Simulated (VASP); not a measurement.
A run of VASP 6.6.1 is set up as follows.

File INCAR:

```
SYSTEM = GaP
PREC     = Accurate       ! precision mode
ENCUT    = 520            ! plane-wave cutoff, eV
EDIFF    = 1E-6           ! SCF threshold, eV
ISMEAR   = 0              ! smearing method
SIGMA    = 0.05           ! smearing width, eV
LREAL    = .False.        ! projectors in reciprocal space
LASPH    = .True.         ! aspherical terms in the spheres
NELM     = 100            ! most SCF steps
ALGO     = Normal         ! electronic algorithm
ISIF     = 2              ! what is computed and relaxed
LWAVE    = .False.        ! write WAVECAR
LCHARG   = .False.        ! write CHGCAR
GGA      = PE             ! functional
NBANDS   = 16             ! bands
```

The input KPOINTS:

```
Automatic mesh
0
Gamma
  8 8 8
  0 0 0
```

File POSCAR:

```
GaP
1.0
    0.0204393750      2.7252500000      2.7252500000
    2.7252500000      0.0204393750      2.7252500000
    2.7456893750      2.7456893750      0.0000000000
Ga P
1 1
Direct
    0.0000000000      0.0000000000      0.0000000000
    0.7500000000      0.7500000000      0.7500000000
```

Potentials or basis: VASP PAW PBE potentials, release 64 (Ga_d, P).

The run is started by

```console
$ cat potpaw_PBE.64/Ga_d/POTCAR potpaw_PBE.64/P/POTCAR > POTCAR
$ mpirun -np 1 vasp_std > vasp.out
```

Task: Predict the largest force.

Result: 0.116 eV/Å.

Task: What does it give for the pressure?

Result: 2.5 GPa.

Task: What does it give for the band gap on the k mesh?

Result: 1.59 eV (least direct gap 1.79 eV).

Forces on the atoms (eV/Å):
```
Ga   0.000  0.000 -0.116
P    0.000  0.000  0.116
```

Caveat: the cell differs from its parent crystal (strain +0.0150 x Voigt [0, 0, 0, 0, 0, 1]). A k mesh can miss the band edges.

Timing: the PBE single point behind this (2 atoms in its input) took 43 s of wall time on one MPI rank of AMD EPYC 7R13 (Zen 3). The host was shared, so the time is rough.
